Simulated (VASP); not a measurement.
# CuI (Marshite) (F-43m) in VASP: notebook, part 2 of 2

VASP 6.6.1. The steps go on from the part before.

**4. Elastic constants, LDA**

The input, INCAR:

```
PREC     = Accurate       # precision mode
ENCUT    = 600            # plane-wave cutoff, eV
EDIFF    = 1E-8           # SCF threshold, eV
ISMEAR   = 0              # smearing method
SIGMA    = 0.01           # smearing width, eV
LREAL    = False          # projectors in reciprocal space
LASPH    = True           # aspherical terms in the spheres
NELM     = 80             # most SCF steps
ALGO     = Normal         # electronic algorithm
ISIF     = 3              # what is computed and relaxed
LWAVE    = False          # write WAVECAR
LCHARG   = True           # write CHGCAR
GGA      = CA             # functional
IBRION   = 6              # ionic algorithm
NFREE    = 2            
POTIM    = 0.015          # step
NSW      = 1              # ionic steps
```

The input, KPOINTS:

```
regular mesh
0
Gamma
  6 6 6
```

The input, POSCAR:

```
CuI
1.0
    0.0000000000      3.0315000000      3.0315000000
    3.0315000000      0.0000000000      3.0315000000
    3.0315000000      3.0315000000      0.0000000000
I Cu
1 1
Direct
    0.0000000000      0.0000000000      0.0000000000
    0.7500000000      0.7500000000      0.7500000000
```

Potentials or basis: VASP PAW LDA potentials, release 64 (I, Cu).

On the command line:

```
$ cat potpaw_LDA.64/I/POTCAR potpaw_LDA.64/Cu/POTCAR > POTCAR
$ mpirun -np 1 vasp_std > vasp.out
```

OUTCAR:

```text
PREC = Accurate
   ENCUT = 600
   EDIFF = 1E-8
   ISMEAR = 0
   LREAL = False
   LASPH = True
   NELM = 80
   ISIF = 3
   GGA = CA
   IBRION = 6
   NFREE = 2
   POTIM = 0.015
   NSW = 1

 ion  position               nearest neighbor table
   1  0.000  0.000  0.000-   2 2.63   2 2.63   2 2.63   2 2.63
   2  0.750  0.750  0.750-   1 2.63   1 2.63   1 2.63   1 2.63

  LATTYP: Found a face centered cubic cell.
 ALAT       =     6.0630000000

  Lattice vectors:

 A1 = (   0.0000000000,   3.0315000000,   3.0315000000)
 A2 = (   3.0315000000,   0.0000000000,   3.0315000000)
 A3 = (   3.0315000000,   3.0315000000,   0.0000000000)

[... 799 lines left out ...]
  --------------------------------------------------------------------------------
  x    -0.00000    -0.00000    -0.00000     0.00000    -2.02463     0.00000
  y     0.00000    -0.00000     0.00000     0.00000     0.00000    -2.02463
  z    -0.00000    -0.00000    -0.00000    -2.02463     0.00000     0.00000

 INTERNAL STRAIN TENSOR FOR ION    2 for displacements in x,y,z  (eV/Angst):
          X           Y           Z          XY          YZ          ZX
  --------------------------------------------------------------------------------
  x     0.00000     0.00000     0.00000     0.00000     2.03235     0.00000
  y     0.00000     0.00000     0.00000     0.00000     0.00000     2.03235
  z     0.00000     0.00000     0.00000     2.03235     0.00000     0.00000

 Eigenvectors and eigenvalues of the dynamical matrix
 ----------------------------------------------------

   1 f  =    3.474529 THz    21.831108 2PiTHz  115.897806 cm-1    14.369490 meV
             X         Y         Z           dx          dy          dz
      0.000000  0.000000  0.000000     0.000000    0.575644    0.000000
      4.547250  4.547250  4.547250     0.000000   -0.817700    0.000000
[... 21 lines left out ...]
   6 f/i=    0.008468 THz     0.053207 2PiTHz    0.282466 cm-1     0.035021 meV
             X         Y         Z           dx          dy          dz
      0.000000  0.000000  0.000000     0.000000    0.000000    0.817700
      4.547250  4.547250  4.547250     0.000000    0.000000    0.575644

--------------------------------------------------------------------------------------------------------

 ELASTIC MODULI CONTR FROM IONIC RELAXATION (kBar)
 Direction    XX          YY          ZZ          XY          YZ          ZX
 --------------------------------------------------------------------------------
 XX          -0.0000     -0.0000     -0.0000     -0.0000     -0.0000      0.0000
 YY          -0.0000     -0.0000     -0.0000     -0.0000     -0.0000     -0.0000
 ZZ          -0.0000     -0.0000     -0.0000     -0.0000     -0.0000      0.0000
 XY          -0.0000     -0.0000     -0.0000    -56.6670      0.0000      0.0000
 YZ          -0.0000     -0.0000     -0.0000      0.0000    -56.6670     -0.0000
 ZX           0.0000     -0.0000      0.0000      0.0000     -0.0000    -56.6670
 --------------------------------------------------------------------------------

 TOTAL ELASTIC MODULI (kBar)
 Direction    XX          YY          ZZ          XY          YZ          ZX
 --------------------------------------------------------------------------------
 XX         523.7926    297.0141    297.0141     -0.0000     -0.0000      0.0000
 YY         297.0141    523.7926    297.0141     -0.0000     -0.0000     -0.0000
 ZZ         297.0141    297.0141    523.7926     -0.0000     -0.0000      0.0000
 XY          -0.0000     -0.0000     -0.0000    250.9015      0.0000      0.0000
 YZ          -0.0000     -0.0000     -0.0000      0.0000    250.9015     -0.0000
 ZX           0.0000     -0.0000      0.0000      0.0000     -0.0000    250.9015
 --------------------------------------------------------------------------------
```

stdout:

```text
POSCAR found type information on POSCAR I Cu
 POSCAR found :  2 types and       2 ions
 scaLAPACK will be used
 LDA part: xc-table for (Slater(with rela. corr.)+CA(PZ))
 , standard interpolation
 POSCAR, INCAR and KPOINTS ok, starting setup
 FFT: planning ... GRIDC
 FFT: planning ... GRID_SOFT
 FFT: planning ... GRID
 WAVECAR not read
 entering main loop
 Found     2 degrees of freedom:
 Adding 6 more for cell shape distortion
 Finite differences POTIM= 0.01500 DOF=   8
 bond charge predicted
 Finite differences progress:
 bond charge predicted
 Finite differences progress:
 bond charge predicted
 Finite differences progress:
 bond charge predicted
 Finite differences progress:
 bond charge predicted
 Finite differences progress:
 bond charge predicted
 Finite differences progress:
 bond charge predicted
 Finite differences progress:
 bond charge predicted
 Finite differences progress:
 bond charge predicted
 Finite differences progress:
 bond charge predicted
 Finite differences progress:
 bond charge predicted
 Finite differences progress:
 bond charge predicted
 Finite differences progress:
 bond charge predicted
 Finite differences progress:
 bond charge predicted
 Finite differences progress:
 bond charge predicted
 Finite differences progress:
 bond charge predicted
 Finite differences progress:
```

Run time: 10 min. Hardware: 1 thread of Intel Xeon Platinum 8259CL at 2.50GHz (Skylake/Cascade Lake), shared host; peak memory 0.24 GiB.

Results:

```
Elastic constants C11, C12, C44                         : 48, 25, 25 GPa
Voigt bulk modulus                                      : 33 GPa
Highest phonon frequency at Γ, LO-TO splitting left out : 116 cm⁻¹
```

Phonon frequencies in cm⁻¹ (negative: imaginary):
| q point | frequencies |
| --- | --- |
| (0.000, 0.000, 0.000) | 0 0 0 116 116 116 |

Elastic tensor in Voigt notation (GPa, in the Cartesian axes of the cell as first typed):
```
48 25 25  0  0  0
25 48 25  0  0  0
25 25 48  0  0  0
 0  0  0 25  0  0
 0  0  0  0 25  0
 0  0  0  0  0 25
```

Clamped-ion elastic tensor (GPa):
```
48 25 25  0  0  0
25 48 25  0  0  0
25 25 48  0  0  0
 0  0  0 31  0  0
 0  0  0  0 31  0
 0  0  0  0  0 31
```

On the elastic constants: the cell is under a tension of 4.3 GPa (a pressure of −4.3 GPa), the mean of the first three numbers on the first "in kB" line of OUTCAR. With IBRION = 6, VASP's tables follow a convention in which the nine constants of the upper-left block (C11, C12, …, C33) lack the cell's pressure, while stability, moduli and sound speeds follow from the slopes of stress against strain, which include it. So 4.3 GPa was taken from those nine, and the others, such as C44, are unchanged. That makes C11 48 GPa in place of 52, and the Voigt bulk modulus 33 GPa in place of 37. The table in the OUTCAR excerpt is as VASP printed it.

Caveat: the cell is under stress, which shifts elastic constants; spin-orbit coupling is left out, which moves the levels of the heavy elements.
